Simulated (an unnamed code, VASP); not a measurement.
# One calculation of GaSb, two programs

Contents of INCAR:

```
PREC = Accurate
ENCUT = 520
EDIFF = 1E-8
ISMEAR = -1
SIGMA = 0.08
LREAL = F
LASPH = T
NELM = 100
ALGO = Normal
ISIF = 2
LWAVE = F
LCHARG = F
GGA = PE
LEFG = T
NBANDS = 16
```

File KPOINTS:

```
Automatic mesh
0
Gamma
  12 12 12
```

Contents of POSCAR:

```
GaSb
1.0
    0.0000000000      3.1201800000      3.0590000000
    3.1201800000      0.0000000000      3.0590000000
    3.1201800000      3.1201800000      0.0000000000
Ga Sb
1 1
Direct
    0.0000000000      0.0000000000      0.0000000000
    0.7500000000      0.7500000000      0.7500000000
```

Input for the unnamed code:

```yaml
crystal:
  lattice:
    - [0.0, 3.12018, 3.059]
    - [3.12018, 0.0, 3.059]
    - [3.12018, 3.12018, 0.0]
  atoms:
    - { symbol: Ga, position: [0.0, 0.0, 0.0] }
    - { symbol: Sb, position: [0.75, 0.75, 0.75] }
kpoints:
  mp_grid: { grid: [12, 12, 12] }
scf:
  occupations: { method: fermi_dirac, width: 0.08 }
hamiltonian:
  xc: pbe
  pseudopotentials: { kind: all_electron, datasets: crystal }
output:
  forces: true
  stress: true
  eigenvalues: true
  efg: { contact_densities: true }
```

Change from the starting cell: x and y stretched by +2 %, z held, crystal datasets.

Alike in both runs: task electric field gradients; functional PBE; k mesh 12 × 12 × 12; occupations fermi-dirac, width 0.08 eV; no spin polarisation.

```csv
,VASP,unnamed code
version,VASP 6.6.1,unnamed code
potentials or method,"VASP PAW PBE potentials, release 64 (Ga_d, Sb), cutoff 520 eV","all-electron PAW with datasets made for the crystal, scalar-relativistic"
```

|  | VASP | unnamed code | unnamed code less VASP |
| --- | --- | --- | --- |
| pressure (GPa) | 0.4 | 0.3 | -0.07 |
| traceless stress, the component that is largest in VASP (GPa) | 0.53 | 0.53 | +0.001 |
| size of Vzz on the site where it differs most (V/Å²) | 2.4 | 2.8 | +0.41 |

The unnamed code ran all-electron here, and VASP with PAW potentials.

Neither program's run includes spin-orbit coupling.

Run times:

|  | unnamed code | VASP |
| --- | --- | --- |
| wall time | 29 s | not given |
| run on | 1 thread | 1 core |
| processor | Arm Neoverse V2 | AMD EPYC 7R43 (Zen 3) |
| launch command | `dft run input.yaml --threads 1 --pin off --max-ram 2048MiB --backend cpu --events-out ev --progress --plain --runs-dir out` | `mpirun -np 1 vasp_std > vasp.out` |

Each run was timed once on a host shared with other jobs, which can slow it. A time includes anything else that the run computed. The unnamed code was a development build. These times show the scale of the cost.
